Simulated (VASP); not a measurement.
The system is AlO2.

```
Al O
1.0
     1.30476    0.75330    6.17046
    -1.30476    0.75330    6.17046
     0.00000   -1.50660    6.17046
Al O
1 2
Direct
  0.00000 0.00000 0.00000
  0.60124 0.60124 0.60124
  0.39876 0.39876 0.39876
```

The cell was generated, and may not be a known phase.

* Program: VASP 6.6.1
* Task: relaxation of cell and atoms
* Functional: PBE
* Potentials or basis: VASP PAW PBE potentials, release 64 (Al, O)
* Cutoff: 600 eV
* k mesh: 6 × 6 × 6
* Occupations: gaussian, width 0.1 eV
* Spin: no spin polarisation

At the start: pressure 4.7 GPa; volume 12.13 Å³/atom.

Where does the relaxation end?

Over 32 steps the energy falls by 577.9 meV/atom and the volume is 9.85 Å³/atom (-18.8 %); space group R-3m (No. 166, to 0.1 Å) before and after.

Step by step:
```
step  energy change (eV)  largest force (eV/Å)  pressure (GPa)  volume (Å³)
   1              0.0000                2.0148            4.68        36.39
   2             -1.0918                1.3074            1.91        38.02
   3             -1.4318                0.1743            0.94        38.91
   4             -1.4315                0.2754            0.90        38.94
   5             -1.4314                0.0765           -2.37        39.49
   6             -1.4340                0.0980           -0.75        39.21
   7             -1.4364                0.0492           -0.61        38.94
   8             -1.4393                0.0736           -0.18        38.25
   9             -1.4404                0.0658           -0.13        38.14
  10             -1.4438                0.0406            0.06        37.82
  11             -1.4514                0.0181            0.45        37.17
  12             -1.4703                0.1671            1.38        35.89
  13             -1.5228                0.5730            3.96        33.35
  14             -1.5959                1.5994           15.40        28.38
  15             -1.5961                1.5971           15.44        28.36
  16             -1.5967                1.5898           15.56        28.30
  17             -1.5975                1.5737           15.82        28.20
  18             -1.5975                1.5359           16.42        27.98
  19             -1.5977                1.5506           16.21        28.06
  20             -1.5988                1.5445           16.14        28.06
  21             -1.6018                1.5261           15.93        28.08
  22             -1.6078                1.4895           15.51        28.11
  23             -1.6194                1.4167           14.70        28.18
  24             -1.6407                1.2731           13.09        28.31
  25             -1.6763                0.9939           10.02        28.57
  26             -1.7210                0.4652            4.35        29.11
  27             -1.7136                0.4824           -5.25        30.19
  28             -1.7329                0.0185           -0.25        29.59
  29             -1.7329                0.0460            0.02        29.56
  30             -1.7330                0.0415            0.03        29.56
  31             -1.7334                0.0283            0.08        29.55
  32             -1.7337                0.0023            0.15        29.54
```

Final structure:
```
CELL_PARAMETERS angstrom
1.45802 0.84179 4.01179
-1.45802 0.84179 4.01179
0.00000 -1.68357 4.01179
ATOMIC_POSITIONS crystal
Al 0.00000 0.00000 0.00000
O 0.59087 0.59087 0.59087
O 0.40913 0.40913 0.40913
```

Caveat: the k points lie up to 0.42 Å⁻¹ apart in the final cell, too coarse for converged energies and pressures of a metal; the volume moved by over 15 % at a fixed basis, so the end points are rough; an odd number of electrons without spin polarisation forces a metal; a magnetic or distorted state may lie lower.

Cost: the PBE cell relaxation behind this (3 atoms in its input) took 28 min (wall time) on one MPI rank of Intel Xeon Platinum 8259CL (Skylake/Cascade Lake). Command: `mpirun -np 1 vasp_std > vasp.out`. The host was shared with other jobs, which can slow a run.
